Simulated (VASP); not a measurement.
AcSb, 4 atoms in the cell. The typed cell holds 4 atoms: a = 5.756 Å, b = 5.756 Å, c = 6.739 Å, α = 90.00°, β = 90.00°, γ = 120.00°. 

```yaml
Program: VASP 6.6.1
Task: single point
Functional: PBE
Potentials_or_basis: VASP PAW PBE potentials, release 64 (Ac, Sb)
Cutoff: 520 eV
k_mesh: 8 × 8 × 6
Occupations: gaussian, width 0.05 eV
Spin: no spin polarisation
Dipole_correction: no
k_mesh_for_the_DOS: 12 × 12 × 9
Occupations_for_the_DOS: tetrahedron
Further_INCAR_settings: ALGO = Normal; EDIFF = 1e-06
```

Potentials or basis: VASP PAW PBE potentials, release 64 (Ac, Sb).

The run is started by

```console
$ cat potpaw_PBE.64/Ac/POTCAR potpaw_PBE.64/Sb/POTCAR > POTCAR
$ cp INCAR.step1 INCAR
$ cp KPOINTS.step1 KPOINTS
$ mpirun -np 1 vasp_std > vasp.out
$ cp INCAR.step2 INCAR
$ cp KPOINTS.step2 KPOINTS
$ mpirun -np 1 vasp_std > vasp.out
```

Hardware: 1 thread of Intel(R) Xeon(R) Platinum 8375C CPU @ 2.90GHz (Ice Lake) (shared host).

**Question.** Estimate the wall time of this run.

**Answer.** Wall time 9.3 min on 1 thread of Intel(R) Xeon(R) Platinum 8375C CPU @ 2.90GHz (Ice Lake), with other jobs on the host, peak memory 0.62 GiB. Counts: k points 95.
